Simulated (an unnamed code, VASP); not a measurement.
## Two plane-wave programs on TeWS

```
W S Te
1.0
     3.32967    0.00000    0.00000
    -1.66484    2.88358    0.00000
     0.00000    0.00000   24.31291
W S Te
1 1 1
Direct
  0.00000 0.00000 0.26400
  0.33333 0.66667 0.32520
  0.33333 0.66667 0.18509
```

Alike in both runs: task single point; functional PBE; dispersion D3(BJ); k mesh 9 × 9 × 1; occupations gaussian, width 0.05 eV; no spin polarisation.

|  | VASP | unnamed code |
| --- | --- | --- |
| version | VASP 6.6.1 | unnamed code |
| potentials or method | VASP PAW PBE potentials, release 64 (W_sv, S, Te), cutoff 400 eV | scalar-relativistic, plane waves, PAW |
| valence electrons in the cell | 26 | 36 |

```tsv
	VASP	unnamed code	unnamed code less VASP
gap on the k mesh at the Fermi level (eV)	1.43	1.41	-0.010
least direct gap on the mesh (eV)	1.67	1.67	+0.001
rms of the force components (eV/Å)	0.006	0.000	-0.0060
```

Atom by atom the forces differ by 0.006 eV/Å (rms over components). VASP's potentials hold 26 valence electrons a cell and the unnamed code's 36, so a difference there can come from the potentials and not from the codes.

Neither program's run includes spin-orbit coupling.

Cost of the runs:

|  | VASP | unnamed code |
| --- | --- | --- |
| wall time | not given | 2.2 s |
| run on | 1 core | 1 thread |
| processor | AMD EPYC 7R13 (Zen 3) | AMD EPYC 9R45 (Zen 5) |
| launch command | `mpirun -np 1 vasp_std > vasp.out` | `dft run input.yaml --threads 1 --pin off --max-ram 3072MiB --backend cpu --events-out ev --progress --plain --runs-dir out` |

Each time is that of a single run on a shared host, so it is rough. A run may also have computed things that aren't shown. The unnamed code was a development build. These times show the scale of the cost.
